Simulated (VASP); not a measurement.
Set up this calculation in VASP 6.6.1, as the native input.

```
Task                   : single point
Functional             : PBE
Potentials or basis    : VASP PAW PBE potentials, release 64 (Zn, O)
Cutoff                 : 520 eV
k mesh                 : 10 × 10 × 10
Occupations            : gaussian, width 0.1 eV
Spin                   : no spin polarisation
Dipole correction      : no
Further INCAR settings : ALGO = Normal; EDIFF = 1e-06; NBANDS = 39
```

The structure of Zn2O lies in POSCAR:

```
Zn2O
1.0
   -2.4914006033      2.4914006033      3.1667209444
    2.4914006033     -2.4914006033      3.1667209444
    2.4914006033      2.4914006033     -3.1667209444
Zn O
4 2
Direct
    0.3009247711      0.3009247711      0.0000000000
    0.0509247711      0.5509247711      0.5000000000
    0.4490752289      0.9490752289      0.5000000000
    0.6990752289      0.6990752289      0.0000000000
    0.0000000000      0.0000000000      0.0000000000
    0.7500000000      0.2500000000      0.5000000000
```

These files were run (other wordings do the same):

INCAR

```
SYSTEM = Zn2O
PREC = Accurate
ENCUT = 520
EDIFF = 1E-6
ISMEAR = 0
SIGMA = 0.1
LREAL = .FALSE.
LASPH = .TRUE.
NELM = 100
ALGO = Normal
ISIF = 2
LWAVE = .FALSE.
LCHARG = .FALSE.
GGA = PE
NBANDS = 39
```

KPOINTS

```
regular mesh
0
G
  10 10 10
  0 0 0
```

Potentials or basis: VASP PAW PBE potentials, release 64 (Zn, O).

Launch:

```console
$ cat potpaw_PBE.64/Zn/POTCAR potpaw_PBE.64/O/POTCAR > POTCAR
$ mpirun -np 1 vasp_std > vasp.out
```

It gave:

```
Pressure               : 0.7 GPa
Largest force          : 0.094 eV/Å
Band gap on the k mesh : zero (bands 30 and 31 overlap by 1.00 eV)
```

Run time: 120 s on 1 thread of Intel(R) Xeon(R) 6975P-C (Granite Rapids), on a shared host, peak memory 0.36 GiB.
